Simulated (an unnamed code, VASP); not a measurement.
**Two plane-wave programs on Ta**

```
Ta
1.0
    -1.27133    1.67384    1.67384
     1.67384   -1.27133    1.67384
     1.67384    1.67384   -1.27133
Ta
1
Cartesian
  0.0000 0.0000 0.0000
```

Alike in both runs: task single point; functional r2SCAN; k mesh 22 × 22 × 22; occupations gaussian, width 0.15 eV; no spin polarisation.

|  | VASP | unnamed code |
| --- | --- | --- |
| version | VASP 6.6.1 | unnamed code |
| potentials or method | VASP PAW PBE potentials, release 64 (Ta_pv) | scalar-relativistic, plane waves, PAW |
| plane-wave cutoff (eV) | 520 | 500 |
| valence electrons in the cell | 11 | 13 |

The unnamed code gave:

```
gap on the k mesh at the Fermi level (eV)                     : none
pressure (GPa)                                                : 10.2
traceless stress, the component that is largest in VASP (GPa) : -13.85
```

Task: Which values does VASP return?

Result: gap on the k mesh at the Fermi level (eV): none; pressure (GPa): 11.0; traceless stress, the component that is largest in VASP (GPa): -13.84.

VASP's potentials were made for PBE, not for r2SCAN. A gap of «none» marks a metal or a gap that the smearing closes. With one functional, cell and mesh, what is left measures potentials, basis and numerics. VASP's potentials hold 11 valence electrons a cell and the unnamed code's 13, so a difference there can come from the potentials and not from the codes.

Spin-orbit coupling is off throughout.

How long it took:

|  | VASP | unnamed code |
| --- | --- | --- |
| wall time | not given | 42 s |
| run on | 1 core | 1 thread |
| processor | Intel Xeon Platinum 8259CL (Skylake/Cascade Lake) | Intel Xeon at 2.5 GHz (Skylake/Cascade Lake) |
| launch command | `mpirun -np 1 vasp_std > vasp.out` | `dft run input.yaml --threads 1 --pin off --max-ram 2560MiB --backend cpu --events-out ev --progress --plain --runs-dir out` |

Each time is that of a single run on a shared host, so it is rough. A time includes anything else that the run computed. The unnamed code was a development build. These times show the scale of the cost.
